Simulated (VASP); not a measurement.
Runs of VASP 6.6.1 on YN (scan). The structure is that of space group Fm-3m (No. 225), or close to it. The cells are those of the table. 

```csv
cell,smearing,gap on the mesh (eV),pressure (GPa)
"a = 3.471, b = 3.471, c = 3.496 Å, angles 59.8, 59.8, 60.5°, 2 atoms",gaussian 0.01 eV,0.55,-2.3
"a = 3.471, b = 3.471, c = 3.496 Å, angles 59.8, 59.8, 60.5°, 2 atoms",gaussian 0.02 eV,0.55,-2.2
"a = 3.473, b = 3.473, c = 3.496 Å, angles 59.8, 59.8, 60.5°, 2 atoms",gaussian 0.02 eV,(a),(b)
"a = 3.469, b = 3.469, c = 3.496 Å, angles 59.7, 59.7, 60.5°, 2 atoms",gaussian 0.02 eV,0.54,-2.1
```

Alike in all rows: task single point; level r2SCAN; potentials or basis VASP PAW PBE potentials, release 64 (Y_sv, N); no spin polarisation; k mesh 10 × 10 × 10; cutoff (eV) 660.

Task: Fill in the values left out.

Result: (a) 0.56; (b) -2.5.

Caveats: the PAW data sets were made with another functional, which shifts forces and pressure a little.

A k mesh can miss the band edges, and the runs leave out spin-orbit coupling on Y.

Time and hardware: 4 timed runs behind this (r2SCAN single point; inputs of 2 atoms) took 4.2 to 4.4 min of wall time each, on one MPI rank of Intel Xeon 6975P-C. Launch command: `mpirun -np 1 vasp_std > vasp.out`. The hosts were shared with other jobs.
